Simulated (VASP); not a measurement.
# PbO in VASP: settings compared

Aim: see how the results for PbO move with the level of theory and the settings. Levels: r2SCAN, PBE. Tasks: single point.

All numbers are computed with VASP 6.6.1; they aren't measurements. Logs are shortened: lines on timing, memory, paths and dates and some standing lists are left out, and cuts for length are marked.

**1. The cell of the first run**

It takes space group P6_3mc (No. 186, hexagonal). Conventional cell: a = 4.365 Å, b = 4.365 Å, c = 5.847 Å, α = 90.00°, β = 90.00°, γ = 120.00°. Pb (site symmetry 3m) has 4 O at 2.31 to 2.59 Å within 3.0 Å. O (site symmetry 3m) has 4 Pb at 2.31 to 2.59 Å within 3.0 Å.

**2. Single point, r2SCAN (strain +4.0%)**

File POSCAR:

```
PbO
1.0
    4.3647372492      0.0000000000      0.0000000000
   -2.1823686246      3.7799733387      0.0000000000
    0.0000000000      0.0000000000      5.8471808710
Pb O
2 2
Direct
    0.3333333333      0.6666666667     -0.0096784366
    0.6666666667      0.3333333333      0.4903215634
    0.3333333333      0.6666666667      0.3846784366
    0.6666666667      0.3333333333      0.8846784366
```

File INCAR.step1:

```
PREC = Accurate ; ENCUT = 520
ISMEAR = 0 ; SIGMA = 0.01
LREAL = False ; LASPH = True
NELM = 80 ; NBANDS = 28
GGA = PE ; ALGO = Normal
EDIFF = 1E-4 ; LWAVE = True
LCHARG = False
```

File INCAR.step2:

```
PREC = Accurate ; ENCUT = 520
EDIFF = 1E-7 ; ISMEAR = 0
SIGMA = 0.01 ; LREAL = False
LASPH = True ; NELM = 80
ALGO = Normal ; ISIF = 2
LWAVE = False ; LCHARG = False
METAGGA = R2SCAN ; LMIXTAU = True
NBANDS = 28 ; ISTART = 1
```

File KPOINTS:

```
regular mesh
0
Gamma
  12 12 4
```

Potentials or basis: VASP PAW PBE potentials, release 64 (Pb_d, O).

Launch:

```sh
> cat potpaw_PBE.64/Pb_d/POTCAR potpaw_PBE.64/O/POTCAR > POTCAR
> cp INCAR.step1 INCAR
> mpirun -np 1 vasp_std > vasp.out
> cp INCAR.step2 INCAR
> mpirun -np 1 vasp_std > vasp.out
```

OUTCAR:

```text
PREC = Accurate
   ENCUT = 520
   EDIFF = 1E-7
   ISMEAR = 0
   LREAL = False
   LASPH = True
   NELM = 80
   ISIF = 2
   METAGGA = R2SCAN
   ISTART = 1

 ion  position               nearest neighbor table
   1  0.333  0.667  0.990-   3 2.31   4 2.59   4 2.59   4 2.59   2 3.86   2 3.86   2 3.86   2 3.86
                             2 3.86   2 3.86
   2  0.667  0.333  0.490-   4 2.31   3 2.59   3 2.59   3 2.59   1 3.86   1 3.86   1 3.86   1 3.86
                             1 3.86   1 3.86
   3  0.333  0.667  0.385-   1 2.31   2 2.59   2 2.59   2 2.59
   4  0.667  0.333  0.885-   2 2.31   1 2.59   1 2.59   1 2.59

  LATTYP: Found a hexagonal cell.
 ALAT       =     4.3647372492
 C/A-ratio  =     1.3396409766

  Lattice vectors:

 A1 = (   4.3647372492,   0.0000000000,   0.0000000000)
 A2 = (  -2.1823686246,   3.7799733387,   0.0000000000)
 A3 = (   0.0000000000,   0.0000000000,   5.8471808710)

Analysis of symmetry for initial positions (statically):
=====================================================================
 Subroutine PRICEL returns:
 Original cell was already a primitive cell.

 Routine SETGRP: Setting up the symmetry group for a
 hexagonal supercell.

 Subroutine GETGRP returns: Found 12 space group operations
 (whereof  6 operations were pure point group operations)
 out of a pool of 24 trial point group operations.

The static configuration has the point symmetry C_3v.
 The point group associated with its full space group is C_6v.

Analysis of symmetry for dynamics (positions and initial velocities):
=====================================================================
 Subroutine PRICEL returns:
 Original cell was already a primitive cell.

 Routine SETGRP: Setting up the symmetry group for a
 hexagonal supercell.

 Subroutine GETGRP returns: Found 12 space group operations
 (whereof  6 operations were pure point group operations)
 out of a pool of 24 trial point group operations.

The dynamic configuration has the point symmetry C_3v.
 The point group associated with its full space group is C_6v.

 Subroutine INISYM returns: Found 12 space group operations
 (whereof  6 operations are pure point group operations),
 and found     1 'primitive' translations

----------------------------------------------------------------------------------------

                                     Primitive cell

  volume of cell :      96.4702

  direct lattice vectors                    reciprocal lattice vectors
     4.364737249  0.000000000  0.000000000     0.229108866  0.132276065  0.000000000
    -2.182368625  3.779973339  0.000000000     0.000000000  0.264552131  0.000000000
     0.000000000  0.000000000  5.847180871     0.000000000  0.000000000  0.171022587

  length of vectors
     4.364737249  4.364737249  5.847180871     0.264552131  0.264552131  0.171022587

  position of ions in fractional coordinates (direct lattice)
     0.333333333  0.666666667  0.990321563
     0.666666667  0.333333333  0.490321563
     0.333333333  0.666666667  0.384678437
     0.666666667  0.333333333  0.884678437

  ion indices of the primitive-cell ions
   primitive index   ion index
                 1           1
                 2           2
                 3           3
                 4           4

----------------------------------------------------------------------------------------

 KPOINTS: regular mesh

Automatic generation of k-mesh.
 Grid dimensions read from file:
 generate k-points for:   12   12    4

 Generating k-lattice:

  Cartesian coordinates                     Fractional coordinates (reciprocal lattice)
     0.019092405  0.011023005  0.000000000     0.083333333  0.000000000  0.000000000
     0.000000000  0.022046011  0.000000000     0.000000000  0.083333333  0.000000000
     0.000000000  0.000000000  0.042755647     0.000000000  0.000000000  0.250000000

  Length of vectors
     0.022046011  0.022046011  0.042755647

  Shift w.r.t. Gamma in fractional coordinates (k-lattice)
     0.000000000  0.000000000  0.000000000

 Subroutine IBZKPT returns following result:
 ===========================================

 Found     57 irreducible k-points:

 Following reciprocal coordinates:
            Coordinates               Weight
  0.000000  0.000000  0.000000      1.000000
  0.083333  0.000000  0.000000      6.000000
  0.166667  0.000000  0.000000      6.000000
  0.250000  0.000000  0.000000      6.000000
  0.333333  0.000000  0.000000      6.000000
  0.416667  0.000000  0.000000      6.000000
[... 16 lines left out ...]
  0.250000  0.000000  0.250000     12.000000
  0.333333  0.000000  0.250000     12.000000
 [... further k-points ...]
   k-points           NKPTS =     57   k-points in BZ     NKDIM =     57   number of bands    NBANDS=     28
   number of dos      NEDOS =    301   number of ions     NIONS =      4
   total plane-waves  NPLWV =  49152
   dimension x,y,z NGX =    32 NGY =   32 NGZ =   48
   dimension x,y,z NGXF=    64 NGYF=   64 NGZF=   96
   ions per type =               2   2
   NGX,Y,Z   is equivalent  to a cutoff of  12.19, 12.19, 13.65 a.u.
   NGXF,Y,Z  is equivalent  to a cutoff of  24.38, 24.38, 27.29 a.u.
 SYSTEM =  unknown system
   PREC   = accura    normal or accurate (medium, high low for compatibility)
   ISTART =      1    job   : 0-new  1-cont  2-samecut
   ICHARG =      0    charge: 1-file 2-atom 10-const
   ISPIN  =      1    spin polarized calculation?
   LNONCOLLINEAR =      F non collinear calculations
   LSORBIT =      F    spin-orbit coupling
   LASPH  =      T    aspherical Exc in radial PAW
   ENCUT  =  520.0 eV  38.22 Ry    6.18 a.u.   8.12  8.12 10.87*2*pi/ulx,y,z
   NELM   =     80;   NELMIN=  2; NELMDL=  0     # of ELM steps
   EDIFF  = 0.1E-06   stopping-criterion for ELM
   LREAL  =      F    real-space projection
   EDIFFG = 0.1E-05   stopping-criterion for IOM
   NSW    =      0    number of steps for IOM
   IBRION =     -1    ionic relax: 0-MD 1-quasi-New 2-CG
   NFREE  =      0    steps in history (QN), initial steepest desc. (CG)
   ISIF   =      2    stress and relaxation
   ISYM   =      2    0-nonsym 1-usesym 2-fastsym
   POTIM  = 0.5000    time-step for ionic-motion
   TEBEG  =    0.0;   TEEND  =   0.0 temperature during run
   PSTRESS=    0.0 pullay stress
   NELECT =      40.0000    total number of electrons
   NUPDOWN=      -1.0000    fix difference up-down
   EMIN   =  10.00;   EMAX   =-10.00  energy-range for DOS
   EFERMI =   0.00;   METHOD = LEGACY
   ISMEAR =     0;   SIGMA  =   0.01  broadening in eV -4-tet -1-fermi 0-gaus
   EFERMI_NEDOS =   21; number of points for ismear=-14 and -15
   IALGO  =     38    algorithm
   IMIX   =      4    mixing-type and parameters
     AMIX     =   0.40;   BMIX     =  1.00
     AMIX_MAG =   1.60;   BMIX_MAG =  1.00
  volume/ion in A,a.u.               =      24.12       162.75
  Fermi-wavevector in a.u.,A,eV,Ry     =   1.220760  2.306902 20.276157  1.490256
  Thomas-Fermi vector in A             =   2.355966
   LORBIT       =      0    0 simple, 1 ext, 2 COOP (PROOUT), +10 PAW based schemes
   METAGGA = R2SCAN    functional components
   LHFCALC =     F    Hartree Fock is set to
   AEXX    =    0.0000 exact exchange contribution
   IVDW    =     0    specifies the selected vdW correction
   LEPSILON=     F    determine dielectric tensor
   LRPA    =     F    only Hartree local field effects (RPA)
 non-spin polarized calculation
 Gauss-broadening in eV      SIGMA  =   0.01
  energy-cutoff  :      520.00
  volume of cell :       96.47
 maximum number of plane-waves:      2624
   NGX = 17   NGY = 17   NGZ = 21

 number of electron      39.9999990 magnetization

 Free energy of the ion-electron system (eV)
  ---------------------------------------------------
  ext. energy  EPLUGINS =         0.00000000
  ---------------------------------------------------
  free energy    TOTEN  =      -128.35677410 eV

  energy without entropy =     -128.35677410  energy(sigma->0) =     -128.35677410

 E-fermi :   3.1799     XC(G=0):  -9.4348

 val. band max:        3.0755788667   @ k =   0.3333   0.2500   0.2500
 cond. band min:       5.3486663596   @ k =   0.5000   0.0000   0.5000
 fundamental gap:      2.2730874929
 Fermi energy:         3.1798931087

 k-point     1 :       0.0000    0.0000    0.0000
  band No.  band energies     occupation
      1     -14.9508      2.00000
      2     -14.7714      2.00000
      3     -13.4000      2.00000
      4     -13.4000      2.00000
      5     -13.3917      2.00000
      6     -13.3917      2.00000
[... 20 lines left out ...]
     27      10.9996      0.00000
     28      13.3249      0.00000

 k-point     2 :       0.0833    0.0000    0.0000
  band No.  band energies     occupation
      1     -14.9493      2.00000
      2     -14.7764      2.00000
      3     -13.3981      2.00000
      4     -13.3923      2.00000
      5     -13.3887      2.00000
      6     -13.3866      2.00000
[... 20 lines left out ...]
     27      11.0425      0.00000
     28      13.6286      0.00000

 k-point     3 :       0.1667    0.0000    0.0000
  band No.  band energies     occupation
      1     -14.9446      2.00000
      2     -14.7897      2.00000
      3     -13.3932      2.00000
      4     -13.3843      2.00000
      5     -13.3809      2.00000
      6     -13.3715      2.00000
[... 20 lines left out ...]
     27      11.9886      0.00000
     28      13.3545      0.00000

 k-point     4 :       0.2500    0.0000    0.0000
  band No.  band energies     occupation
      1     -14.9373      2.00000
      2     -14.8091      2.00000
      3     -13.3883      2.00000
      4     -13.3758      2.00000
      5     -13.3752      2.00000
      6     -13.3693      2.00000
[... 20 lines left out ...]
     27      12.3292      0.00000
     28      13.3732      0.00000

 k-point     5 :       0.3333    0.0000    0.0000
  band No.  band energies     occupation
      1     -14.9281      2.00000
      2     -14.8309      2.00000
      3     -13.3885      2.00000
      4     -13.3730      2.00000
      5     -13.3706      2.00000
      6     -13.3630      2.00000
[... 20 lines left out ...]
     27      12.1166      0.00000
     28      13.2528      0.00000

 k-point     6 :       0.4167    0.0000    0.0000
  band No.  band energies     occupation
      1     -14.9182      2.00000
      2     -14.8500      2.00000
      3     -13.3908      2.00000
      4     -13.3736      2.00000
      5     -13.3654      2.00000
      6     -13.3553      2.00000
[... 463 lines left out ...]
      5     -13.3969      2.00000
      6     -13.3966      2.00000
[... 20 lines left out ...]
     27      11.3725      0.00000
     28      13.1576      0.00000

 k-point    22 :       0.1667    0.0000    0.2500
  band No.  band energies     occupation
      1     -14.9059      2.00000
      2     -14.7913      2.00000
      3     -13.4037      2.00000
      4     -13.3981      2.00000
      5     -13.3889      2.00000
      6     -13.3881      2.00000
[... 20 lines left out ...]
     27      11.8271      0.00000
     28      13.1912      0.00000

 k-point    23 :       0.2500    0.0000    0.2500
  band No.  band energies     occupation
      1     -14.9014      2.00000
      2     -14.8065      2.00000
      3     -13.3955      2.00000
      4     -13.3888      2.00000
      5     -13.3800      2.00000
      6     -13.3785      2.00000
[... 20 lines left out ...]
     27      11.8489      0.00000
     28      13.2802      0.00000

 k-point    24 :       0.3333    0.0000    0.2500
  band No.  band energies     occupation
      1     -14.8956      2.00000
      2     -14.8237      2.00000
      3     -13.3875      2.00000
      4     -13.3828      2.00000
      5     -13.3739      2.00000
      6     -13.3696      2.00000
[... 20 lines left out ...]
     27      11.5322      0.00000
     28      13.4114      0.00000

 [... further k-points ...]

------------------------ aborting loop because EDIFF is reached ----------------------------------------

  FORCE on cell =-STRESS in cart. coord.  units (eV):
  Direction    XX          YY          ZZ          XY          YZ          ZX
  --------------------------------------------------------------------------------------
  -------------------------------------------------------------------------------------
  Total       -3.5133047     -3.5133047     -2.8178413      0.0000000      0.0000000      0.0000000
  in kB      -58.3489479    -58.3489479    -46.7986943      0.0000000      0.0000000      0.0000000
  external PRESSURE =     -54.4988634 kB  Pullay stress =       0.0000000 kB

 VOLUME and BASIS-vectors are now :
 -----------------------------------------------------------------------------
  energy-cutoff  :      520.00
  volume of cell :       96.47
      direct lattice vectors                 reciprocal lattice vectors
     4.364737249  0.000000000  0.000000000     0.229108866  0.132276065  0.000000000
    -2.182368625  3.779973339  0.000000000     0.000000000  0.264552131  0.000000000
     0.000000000  0.000000000  5.847180871     0.000000000  0.000000000  0.171022587

 POSITION                                       TOTAL-FORCE (eV/Angst)
 -----------------------------------------------------------------------------------
     -0.00000      2.51998      5.79059        -0.000000     -0.000000     -0.046517
      2.18237      1.25999      2.86700        -0.000000      0.000000     -0.046517
     -0.00000      2.51998      2.24928         0.000000     -0.000000      0.046517
      2.18237      1.25999      5.17287        -0.000000      0.000000      0.046517
 -----------------------------------------------------------------------------------
    total drift:                               -0.000000      0.000000     -0.001640

  FREE ENERGIE OF THE ION-ELECTRON SYSTEM (eV)
  ---------------------------------------------------
  free  energy   TOTEN  =      -128.3567741013 eV

  energy  without entropy=     -128.3567741013  energy(sigma->0) =     -128.35677410
```

Run time: 14 min. Hardware: 1 thread of Oxide Virtual Turin-like, shared host; peak memory 0.27 GiB.

What came out:

```
Free energy            : -128.3568 eV
Pressure               : -5.4 GPa
Largest force          : 0.047 eV/Å
Band gap on the k mesh : 2.27 eV (least direct gap 2.61 eV)
```

Forces in eV/Å, atoms in the order of the input:
```
Pb   0.000  0.000 -0.047
Pb   0.000  0.000 -0.047
O    0.000  0.000  0.047
O    0.000  0.000  0.047
```

Levels at points of the mesh, in eV from the valence-band top:
| k point | band 16 | band 17 | band 18 | band 19 | band 20 | band 21 | band 22 | band 23 | band 24 | band 25 |
| --- | --- | --- | --- | --- | --- | --- | --- | --- | --- | --- |
| (0.00, 0.00, 0.00) | -2.36 | -2.36 | -1.80 | -1.64 | -1.64 | 4.16 | 4.84 | 4.84 | 5.52 | 5.52 |
| (0.50, 0.00, 0.00) | -3.00 | -2.57 | -1.91 | -0.66 | -0.50 | 2.50 | 3.57 | 5.32 | 5.65 | 5.91 |
| (0.00, 0.00, 0.50) | -1.99 | -1.99 | -1.99 | -1.29 | -1.29 | 4.03 | 4.03 | 5.01 | 5.01 | 5.01 |
| (0.50, 0.00, 0.50) | -2.47 | -2.25 | -2.25 | -0.52 | -0.52 | 2.27 | 2.27 | 5.35 | 5.35 | 5.62 |

Caveat: the cell differs from its parent crystal (strain +4.0%); the cell stands under tension; the structure was generated, so it needn't be the stable form of PbO; the PAW data sets were made with another functional, which shifts forces and pressure a little; spin-orbit coupling is left out, which moves the levels of the heavy elements.

**3. Single point, PBE (uniaxial x strain -2.0%)**

File INCAR:

```
  ALGO = Normal
  EDIFF = 1E-7
  ENCUT = 520
  GGA = PE
  ISIF = 2
  ISMEAR = -1
  LASPH = True
  LCHARG = True
  LELF = True
  LREAL = False
  LVHAR = True
  LWAVE = False
  NBANDS = 28
  NELM = 60
  PREC = Accurate
  SIGMA = 0.02
```

File KPOINTS:

```
k-points
0
Gamma
  12 12 4
```

File POSCAR:

```
PbO
1.0
    4.1129254848      0.0000000000      0.0000000000
   -2.0564627424      3.6345897487      0.0000000000
    0.0000000000      0.0000000000      5.6222892990
Pb O
2 2
Direct
    0.3369450582      0.6738901164     -0.0196396259
    0.6630549418      0.3261098836      0.4803603741
    0.3289559982      0.6579119964      0.3946396259
    0.6710440018      0.3420880036      0.8946396259
```

Potentials or basis: VASP PAW PBE potentials, release 64 (Pb_d, O).

Launch:

```sh
> cat potpaw_PBE.64/Pb_d/POTCAR potpaw_PBE.64/O/POTCAR > POTCAR
> mpirun -np 1 vasp_std > vasp.out
```

OUTCAR:

```text
EDIFF = 1E-7
   ENCUT = 520
   GGA = PE
   ISIF = 2
   ISMEAR = -1
   LASPH = True
   LREAL = False
   NELM = 60
   PREC = Accurate

 ion  position               nearest neighbor table
   1  0.337  0.674  0.980-   3 2.33   4 2.43   4 2.43   4 2.48   2 3.68   2 3.68   2 3.71   2 3.71
                             2 3.71   2 3.71
   2  0.663  0.326  0.480-   4 2.33   3 2.43   3 2.43   3 2.48   1 3.68   1 3.68   1 3.71   1 3.71
                             1 3.71   1 3.71
   3  0.329  0.658  0.395-   1 2.33   2 2.43   2 2.43   2 2.48
[... 948 lines left out ...]
  Direction    XX          YY          ZZ          XY          YZ          ZX
  --------------------------------------------------------------------------------------
  -------------------------------------------------------------------------------------
  Total        1.9470052      2.1312641      2.1570155      0.0000000      0.0000000      0.0000000
  in kB       37.1157527     40.6282797     41.1191772      0.0000000      0.0000000      0.0000000
  external PRESSURE =      39.6210699 kB  Pullay stress =       0.0000000 kB

 VOLUME and BASIS-vectors are now :
 -----------------------------------------------------------------------------
  energy-cutoff  :      520.00
  volume of cell :       84.05
      direct lattice vectors                 reciprocal lattice vectors
     4.112925485  0.000000000  0.000000000     0.243135939  0.137567108  0.000000000
    -2.056462742  3.634589749  0.000000000     0.000000000  0.275134216  0.000000000
     0.000000000  0.000000000  5.622289299     0.000000000  0.000000000  0.177863491

 POSITION                                       TOTAL-FORCE (eV/Angst)
 -----------------------------------------------------------------------------------
      0.00000      2.44931      5.51187        -0.000000      0.025968     -0.099300
      2.05646      1.18528      2.70072         0.000000     -0.025968     -0.099300
      0.00000      2.39124      2.21878        -0.000000      0.026194      0.099300
      2.05646      1.24335      5.02992         0.000000     -0.026194      0.099300
 -----------------------------------------------------------------------------------
    total drift:                                0.000000     -0.000000      0.000471

  FREE ENERGIE OF THE ION-ELECTRON SYSTEM (eV)
  ---------------------------------------------------
  free  energy   TOTEN  =       -20.8291871131 eV

  energy  without entropy=      -20.8291871131  energy(sigma->0) =      -20.82918711
```

Run time: 7.4 min. Hardware: 1 thread of Oxide Virtual Turin-like, shared host; peak memory 0.33 GiB.

What came out:

- Free energy: -20.8292 eV
- Pressure: 4.0 GPa
- Largest force: 0.103 eV/Å
- Band gap on the k mesh: 1.76 eV (least direct gap 2.06 eV)

Forces on the atoms (eV/Å):
```
Pb   0.000  0.026 -0.099
Pb   0.000 -0.026 -0.099
O    0.000  0.026  0.099
O    0.000 -0.026  0.099
```

Caveat: the cell differs from its parent crystal (uniaxial x strain -2.0%); the cell stands under pressure; the structure was generated, so it needn't be the stable form of PbO; spin-orbit coupling is left out, which moves the levels of the heavy elements.
